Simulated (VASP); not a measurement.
# C in VASP: single point with PBE

Aim: the single point of C with PBE.

All numbers are computed with VASP 6.6.1; they aren't measurements. Logs are shortened: lines on timing, memory, paths and dates and some standing lists are left out, and cuts for length are marked.

## 1. The cell of the first run

The cell holds a slab with vacuum, 2 atoms: a = 2.467 Å, b = 2.467 Å, c = 28.000 Å, α = 90.00°, β = 90.00°, γ = 120.00°.

## 2. Single point, PBE

INCAR

```
PREC = Accurate
ENCUT = 520
EDIFF = 1E-6
ISMEAR = 0
SIGMA = 0.1
LREAL = F
LASPH = T
NELM = 120
ALGO = Normal
ISIF = 2
LWAVE = F
LCHARG = F
LDIPOL = T
IDIPOL = 3
DIPOL = 0.5 0.5 0.500
GGA = PE
NBANDS = 11
GGA_COMPAT = F
NELMDL = -8
```

KPOINTS

```
regular mesh
0
Gamma
  9 9 1
```

POSCAR

```
C
1.0
    2.4668431140      0.0000000000      0.0000000000
   -1.2334215570      2.1363488039      0.0000000000
    0.0000000000      0.0000000000     28.0000000000
C
2
Direct
    0.3333333333      0.6666666667      0.5000000724
    0.6666666667      0.3333333333      0.4999999276
```

Potentials or basis: VASP PAW PBE potentials, release 64 (C).

On the command line:

```sh
$ cat potpaw_PBE.64/C/POTCAR > POTCAR
$ mpirun -np 1 vasp_std > vasp.out
```

OUTCAR:

```text
PREC = Accurate
   ENCUT = 520
   EDIFF = 1E-6
   ISMEAR = 0
   LREAL = F
   LASPH = T
   NELM = 120
   ISIF = 2
   GGA = PE
   NELMDL = -8

 ion  position               nearest neighbor table
   1  0.333  0.667  0.500-   2 1.42   2 1.42   2 1.42
   2  0.667  0.333  0.500-   1 1.42   1 1.42   1 1.42

  LATTYP: Found a hexagonal cell.
 ALAT       =     2.4668431140
 C/A-ratio  =    11.3505394166

  Lattice vectors:

 A1 = (   2.4668431140,   0.0000000000,   0.0000000000)
 A2 = (  -1.2334215570,   2.1363488039,   0.0000000000)
 A3 = (   0.0000000000,   0.0000000000,  28.0000000000)

Analysis of symmetry for initial positions (statically):
=====================================================================
 Subroutine PRICEL returns:
 Original cell was already a primitive cell.

 Routine SETGRP: Setting up the symmetry group for a
 hexagonal supercell.

 Subroutine GETGRP returns: Found 24 space group operations
 (whereof 24 operations were pure point group operations)
 out of a pool of 24 trial point group operations.

The static configuration has the point symmetry D_6h.

Analysis of symmetry for dynamics (positions and initial velocities):
=====================================================================
 Subroutine PRICEL returns:
 Original cell was already a primitive cell.

 Routine SETGRP: Setting up the symmetry group for a
 hexagonal supercell.

 Subroutine GETGRP returns: Found 24 space group operations
 (whereof 24 operations were pure point group operations)
 out of a pool of 24 trial point group operations.

The dynamic configuration has the point symmetry D_6h.

 Subroutine INISYM returns: Found 24 space group operations
 (whereof 24 operations are pure point group operations),
 and found     1 'primitive' translations

----------------------------------------------------------------------------------------

                                     Primitive cell

  volume of cell :     147.5610

  direct lattice vectors                    reciprocal lattice vectors
     2.466843114  0.000000000  0.000000000     0.405376408  0.234044178  0.000000000
    -1.233421557  2.136348804  0.000000000     0.000000000  0.468088356  0.000000000
     0.000000000  0.000000000 28.000000000     0.000000000  0.000000000  0.035714286

  length of vectors
     2.466843114  2.466843114 28.000000000     0.468088356  0.468088356  0.035714286

  position of ions in fractional coordinates (direct lattice)
     0.333333333  0.666666667  0.500000072
     0.666666667  0.333333333  0.499999928

  ion indices of the primitive-cell ions
   primitive index   ion index
                 1           1
                 2           2

----------------------------------------------------------------------------------------

 KPOINTS: regular mesh

Automatic generation of k-mesh.
 Grid dimensions read from file:
 generate k-points for:    9    9    1

 Generating k-lattice:

  Cartesian coordinates                     Fractional coordinates (reciprocal lattice)
     0.045041823  0.026004909  0.000000000     0.111111111  0.000000000  0.000000000
     0.000000000  0.052009817  0.000000000     0.000000000  0.111111111  0.000000000
     0.000000000  0.000000000  0.035714286     0.000000000  0.000000000  1.000000000

  Length of vectors
     0.052009817  0.052009817  0.035714286

  Shift w.r.t. Gamma in fractional coordinates (k-lattice)
     0.000000000  0.000000000  0.000000000

 Subroutine IBZKPT returns following result:
 ===========================================

 Found     12 irreducible k-points:

 Following reciprocal coordinates:
            Coordinates               Weight
  0.000000  0.000000  0.000000      1.000000
  0.111111  0.000000  0.000000      6.000000
  0.222222 -0.000000  0.000000      6.000000
  0.333333 -0.000000  0.000000      6.000000
  0.444444 -0.000000  0.000000      6.000000
  0.111111  0.111111  0.000000      6.000000
  0.222222  0.111111  0.000000     12.000000
  0.333333  0.111111  0.000000     12.000000
  0.444444  0.111111  0.000000      6.000000
  0.222222  0.222222  0.000000      6.000000
  0.333333  0.222222  0.000000     12.000000
  0.333333  0.333333  0.000000      2.000000
   k-points           NKPTS =     12   k-points in BZ     NKDIM =     12   number of bands    NBANDS=     11
   number of dos      NEDOS =    301   number of ions     NIONS =      2
   total plane-waves  NPLWV =  68040
   dimension x,y,z NGX =    18 NGY =   18 NGZ =  210
   dimension x,y,z NGXF=    36 NGYF=   36 NGZF=  420
   ions per type =               2
   NGX,Y,Z   is equivalent  to a cutoff of  12.13, 12.13, 12.47 a.u.
   NGXF,Y,Z  is equivalent  to a cutoff of  24.26, 24.26, 24.94 a.u.
 SYSTEM =  unknown system
   PREC   = accura    normal or accurate (medium, high low for compatibility)
   ISTART =      0    job   : 0-new  1-cont  2-samecut
   ICHARG =      2    charge: 1-file 2-atom 10-const
   ISPIN  =      1    spin polarized calculation?
   LNONCOLLINEAR =      F non collinear calculations
   LSORBIT =      F    spin-orbit coupling
   LASPH  =      T    aspherical Exc in radial PAW
   ENCUT  =  520.0 eV  38.22 Ry    6.18 a.u.   4.59  4.59 52.06*2*pi/ulx,y,z
   NELM   =    120;   NELMIN=  2; NELMDL= -8     # of ELM steps
   EDIFF  = 0.1E-05   stopping-criterion for ELM
   LREAL  =      F    real-space projection
   EDIFFG = 0.1E-04   stopping-criterion for IOM
   NSW    =      0    number of steps for IOM
   IBRION =     -1    ionic relax: 0-MD 1-quasi-New 2-CG
   NFREE  =      0    steps in history (QN), initial steepest desc. (CG)
   ISIF   =      2    stress and relaxation
   ISYM   =      2    0-nonsym 1-usesym 2-fastsym
   POTIM  = 0.5000    time-step for ionic-motion
   TEBEG  =    0.0;   TEEND  =   0.0 temperature during run
   PSTRESS=    0.0 pullay stress
   NELECT =       8.0000    total number of electrons
   NUPDOWN=      -1.0000    fix difference up-down
   EMIN   =  10.00;   EMAX   =-10.00  energy-range for DOS
   EFERMI =   0.00;   METHOD = LEGACY
   ISMEAR =     0;   SIGMA  =   0.10  broadening in eV -4-tet -1-fermi 0-gaus
   EFERMI_NEDOS =   21; number of points for ismear=-14 and -15
   IALGO  =     38    algorithm
   IMIX   =      4    mixing-type and parameters
     AMIX     =   0.40;   BMIX     =  1.00
     AMIX_MAG =   1.60;   BMIX_MAG =  1.00
  volume/ion in A,a.u.               =      73.78       497.90
  Fermi-wavevector in a.u.,A,eV,Ry     =   0.619604  1.170882  5.223402  0.383909
  Thomas-Fermi vector in A             =   1.678460
   LORBIT       =      0    0 simple, 1 ext, 2 COOP (PROOUT), +10 PAW based schemes
   GGA     = PE    functional components
   LHFCALC =     F    Hartree Fock is set to
   AEXX    =    0.0000 exact exchange contribution
   IVDW    =     0    specifies the selected vdW correction
   LEPSILON=     F    determine dielectric tensor
   LRPA    =     F    only Hartree local field effects (RPA)
 non-spin polarized calculation
 Gauss-broadening in eV      SIGMA  =   0.10
  energy-cutoff  :      520.00
  volume of cell :      147.56
 maximum number of plane-waves:      4028
   NGX =  9   NGY =  9   NGZ =105

 dipolmoment           0.000000      0.000000      0.000000 electrons x Angstroem

 number of electron       7.9999997 magnetization

 dipolmoment           0.000000      0.000000     -0.000000 electrons x Angstroem

 Free energy of the ion-electron system (eV)
  ---------------------------------------------------
  ext. energy  EPLUGINS =         0.00000000
  ---------------------------------------------------
  free energy    TOTEN  =       -18.43757092 eV

  energy without entropy =      -18.43478480  energy(sigma->0) =      -18.43617786

 E-fermi :  -3.1750     XC(G=0):  -1.5642

 val. band max:       -3.1749950278   @ k =   0.3333   0.3333   0.0000
 cond. band min:      -3.1749950227   @ k =   0.3333   0.3333   0.0000
 fundamental gap:      0.0000000051
 Fermi energy:        -3.1749950252

 k-point     1 :       0.0000    0.0000    0.0000
  band No.  band energies     occupation
      1     -22.6891      2.00000
      2     -10.7852      2.00000
      3      -6.2214      2.00000
      4      -6.2214      2.00000
      5       0.0904      0.00000
      6       0.8570      0.00000
      7       1.1014      0.00000
      8       1.4852      0.00000
      9       1.7381      0.00000
     10       2.4899      0.00000
     11       2.8479      0.00000

 k-point     2 :       0.1111    0.0000    0.0000
  band No.  band energies     occupation
      1     -22.3979      2.00000
      2     -10.4380      2.00000
      3      -7.3361      2.00000
      4      -6.7923      2.00000
      5       0.4860      0.00000
      6       1.2583      0.00000
      7       1.5080      0.00000
      8       1.8898      0.00000
      9       2.1427      0.00000
     10       2.8929      0.00000
     11       3.2503      0.00000

 k-point     3 :       0.2222   -0.0000    0.0000
  band No.  band energies     occupation
      1     -21.5299      2.00000
      2      -9.8826      2.00000
      3      -9.4144      2.00000
      4      -7.9438      2.00000
      5       1.6717      0.00000
      6       2.4564      0.00000
      7       2.7275      0.00000
      8       3.1010      0.00000
      9       3.3562      0.00000
     10       4.0927      0.00000
     11       4.4499      0.00000
[... 99 lines left out ...]
 k-point    11 :       0.3333    0.2222    0.0000
  band No.  band energies     occupation
      1     -17.4274      2.00000
      2     -14.9623      2.00000
      3     -12.3193      2.00000
      4      -4.9735      2.00000
      5      -1.4667      0.00000
      6       7.4826      0.00000
      7       7.6936      0.00000
      8       8.2930      0.00000
      9       8.8241      0.00000
     10       8.9656      0.00000
     11       9.4112      0.00000

 k-point    12 :       0.3333    0.3333    0.0000
  band No.  band energies     occupation
      1     -15.7724      2.00000
      2     -15.7724      2.00000
      3     -13.7267      2.00000
      4      -3.1750      1.00000
      5      -3.1750      1.00000
      6       7.4330      0.00000
      7       9.6941      0.00000
      8       9.6941      0.00000
      9      10.3055      0.00000
     10      11.6736      0.00000
     11      11.6740      0.00000

------------------------ aborting loop because EDIFF is reached ----------------------------------------

 vacuum level on the upper side and lower side of the slab       (xc-potential included)        -0.009        -0.009

  FORCE on cell =-STRESS in cart. coord.  units (eV):
  Direction    XX          YY          ZZ          XY          YZ          ZX
  --------------------------------------------------------------------------------------
  -------------------------------------------------------------------------------------
  Total        0.0765787      0.0765787     -0.0105775     -0.0000000      0.0000000     -0.0000000
  in kB        0.8314701      0.8314701     -0.1148476     -0.0000000      0.0000000     -0.0000000
  external PRESSURE =       0.5160308 kB  Pullay stress =       0.0000000 kB

 VOLUME and BASIS-vectors are now :
 -----------------------------------------------------------------------------
  energy-cutoff  :      520.00
  volume of cell :      147.56
      direct lattice vectors                 reciprocal lattice vectors
     2.466843114  0.000000000  0.000000000     0.405376408  0.234044178  0.000000000
    -1.233421557  2.136348804  0.000000000     0.000000000  0.468088356  0.000000000
     0.000000000  0.000000000 28.000000000     0.000000000  0.000000000  0.035714286

 POSITION                                       TOTAL-FORCE (eV/Angst)
 -----------------------------------------------------------------------------------
     -0.00000      1.42423     14.00000         0.000000      0.000000      0.000000
      1.23342      0.71212     14.00000        -0.000000     -0.000000      0.000000
 -----------------------------------------------------------------------------------
    total drift:                               -0.000000      0.000000     -0.000000

  FREE ENERGIE OF THE ION-ELECTRON SYSTEM (eV)
  ---------------------------------------------------
  free  energy   TOTEN  =       -18.4375709230 eV

  energy  without entropy=      -18.4347848016  energy(sigma->0) =      -18.43617786

 vacuum level on the upper side and lower side of the slab         1.064         1.064
```

Run time: 25 s. Hardware: 1 thread of Intel Xeon 8481C, shared host; peak memory 0.23 GiB.

Results:

```
Free energy            : -18.4376 eV
Band gap on the k mesh : zero (filled and empty bands touch)
```
